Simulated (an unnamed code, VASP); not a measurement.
# One calculation of CaO, two programs

```
CELL_PARAMETERS angstrom
3.87222 0.00000 0.00000
-1.93611 3.35344 0.00000
0.00000 0.00000 4.71307
ATOMIC_POSITIONS crystal
Ca 0.33333 0.66667 0.75000
Ca 0.66667 0.33333 0.25000
O 0.33333 0.66667 0.25000
O 0.66667 0.33333 0.75000
```

Change from the starting cell: strain -0.030 along x and y, -0.015 along z, atoms carried along.

Alike in both runs: task single point; functional PBE; k mesh 9 × 9 × 6; occupations gaussian, width 0.05 eV; no spin polarisation.

|  | VASP | unnamed code |
| --- | --- | --- |
| version | VASP 6.6.1 | unnamed code |
| potentials or method | VASP PAW PBE potentials, release 64 (Ca_sv, O) | scalar-relativistic, plane waves, PAW |
| plane-wave cutoff (eV) | 520 | 420 |
| valence electrons in the cell | 32 | 32 |

VASP gave:

* gap on the k mesh at the Fermi level (eV): 3.49
* least direct gap on the mesh (eV): 3.49
* pressure (GPa): 9.6
* traceless stress, the component that is largest in VASP (GPa): -1.04

Task: Estimate the unnamed code's values.

Result: gap on the k mesh at the Fermi level (eV): 3.50; least direct gap on the mesh (eV): 3.50; pressure (GPa): 8.9; traceless stress, the component that is largest in VASP (GPa): -1.00.
